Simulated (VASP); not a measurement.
A run of VASP 6.6.1 is set up as follows.

Contents of INCAR:

```
SYSTEM = CsBr
PREC     = Accurate       ! precision mode
ENCUT    = 500            ! plane-wave cutoff, eV
EDIFF    = 1E-6           ! SCF threshold, eV
ISMEAR   = 0              ! smearing method
SIGMA    = 0.05           ! smearing width, eV
LREAL    = .FALSE.        ! projectors in reciprocal space
LASPH    = .TRUE.         ! aspherical terms in the spheres
NELM     = 120            ! most SCF steps
ALGO     = Normal         ! electronic algorithm
ISIF     = 2              ! what is computed and relaxed
LWAVE    = .FALSE.        ! write WAVECAR
LCHARG   = .TRUE.         ! write CHGCAR
GGA      = PE             ! functional
LELF     = .TRUE.         ! ELF
LVHAR    = .TRUE.       
NBANDS   = 15             ! bands
GGA_COMPAT= .FALSE.
```

Contents of KPOINTS:

```
regular mesh
0
G
  5 5 5
  0 0 0
```

The input POSCAR:

```
CsBr
1.0
    4.5245895848      0.0000000000      0.0000000000
    0.0000000000      4.5245895848      0.0000000000
    0.0000000000      0.0000000000      3.8459011471
Cs Br
1 1
Direct
    0.0000000000      0.0000000000      0.0000000000
    0.5000000000      0.5000000000      0.5000000000
```

Potentials or basis: VASP PAW PBE potentials, release 64 (Cs_sv, Br).

Command:

```console
$ cat potpaw_PBE.64/Cs_sv/POTCAR potpaw_PBE.64/Br/POTCAR > POTCAR
$ mpirun -np 1 vasp_std > vasp.out
```

(1) Estimate the band gap on the k mesh.

(2) Predict the pressure.

## Answers

(1) 3.79 eV.

(2) 1.1 GPa.

Caveat: spin-orbit coupling is left out, which moves the levels of the heavy elements.

The PBE single point behind this (2 atoms in its input) needed 22 s (wall time) on one MPI rank of Intel Xeon 8259CL. The host was shared, so the time is rough.
